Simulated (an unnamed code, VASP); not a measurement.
# GdGa3Cu: VASP beside the unnamed code

```
Gd Ga Cu
1.0
    -2.08366    2.08366    5.29421
     2.08366   -2.08366    5.29421
     2.08366    2.08366   -5.29421
Gd Ga Cu
1 3 1
Direct
  0.12750 0.12750 0.00000
  0.87660 0.37660 0.50000
  0.37660 0.87660 0.50000
  0.72003 0.72003 0.00000
  0.49790 0.49790 0.00000
```

Alike in both runs: functional PBE; k mesh 6 × 6 × 6; occupations gaussian, width 0.1 eV; collinear spin.

The unnamed code relaxed the structure, and its values are those at the end. VASP's run is a single point on that final structure, the one shown.

|  | VASP | unnamed code |
| --- | --- | --- |
| version | VASP 6.6.1 | unnamed code |
| potentials or method | VASP PAW PBE potentials, release 64 (Gd, Ga_d, Cu) | scalar-relativistic, plane waves, PAW |
| plane-wave cutoff (eV) | 520 | 420 |
| valence electrons in the cell | 68 | 76 |

The unnamed code gave:

* gap on the k mesh at the Fermi level (eV): none
* pressure (GPa): 0.0
* rms of the force components (eV/Å): 0.006
* net moment per atom (μB): 1.40
* size of the moment on the site where the two differ most (μB): 6.97

Problem. Estimate VASP's values.

Solution. gap on the k mesh at the Fermi level (eV): none; pressure (GPa): 0.2; rms of the force components (eV/Å): 0.008; net moment per atom (μB): 1.41; size of the moment on the site where the two differ most (μB): 6.79.

Site moments also hang on the region over which each program counts them. A gap of «none» marks a metal or a gap that the smearing closes. VASP's potentials hold 68 valence electrons a cell and the unnamed code's 76, so a difference there can come from the potentials and not from the codes.

Spin-orbit coupling is off throughout.

Time and hardware:

- unnamed code: 36 s of wall time on 8 threads of an Arm Neoverse V1, started by `dft run input.yaml --threads 8 --pin off --max-ram 14336MiB --backend cpu --events-out ev --progress --plain --runs-dir out`.

Each run was timed once on a host shared with other jobs, which can slow it. The unnamed code's time covers its whole relaxation, of 6 steps. The unnamed code was a development build.
